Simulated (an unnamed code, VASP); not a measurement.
**MoS2: VASP beside the unnamed code**

```
S Mo
1.0
     0.00000    5.51396    0.00000
    -4.77523   -2.75698    0.00000
     0.00000    0.00000   24.45960
S Mo
6 3
Direct
  0.83333 0.16667 0.56150
  0.50000 0.50000 0.56197
  0.16667 0.83333 0.56118
  0.83333 0.16667 0.68961
  0.50000 0.50000 0.68985
  0.16667 0.83333 0.68945
  0.16739 0.50050 0.62629
  0.83310 0.83261 0.62629
  0.49950 0.16690 0.62629
```

Alike in both runs: task single point; functional r2SCAN; k mesh 9 × 9 × 1; occupations gaussian, width 0.04 eV; no spin polarisation.

|  | VASP | unnamed code |
| --- | --- | --- |
| version | VASP 6.6.1 | unnamed code |
| potentials or method | VASP PAW PBE potentials, release 64 (S, Mo_sv), cutoff 440 eV | scalar-relativistic, plane waves, PAW |
| valence electrons in the cell | 78 | 78 |

```csv
,VASP,unnamed code,unnamed code less VASP
gap on the k mesh at the Fermi level (eV),1.78,1.76,-0.014
least direct gap on the mesh (eV),1.78,1.76,-0.014
rms of the force components (eV/Å),0.248,0.249,+0.0009
```

VASP's potentials were made for PBE, not for r2SCAN. The unnamed code's warnings: xc potential rough in thin density.

Run times:

|  | VASP | unnamed code |
| --- | --- | --- |
| wall time | not given | 10 s |
| run on | 1 core | 6 threads |
| processor | Intel Xeon 8259CL | AMD EPYC 9R45 (Zen 5) |
| launch command | `mpirun -np 1 vasp_std > vasp.out` | `dft run input.yaml --threads 6 --pin off --max-ram 17408MiB --backend cpu --events-out ev --progress --plain --runs-dir out` |

Each run was timed once on a host shared with other jobs, which can slow it. A run may also have computed things that aren't shown. The unnamed code was a development build.
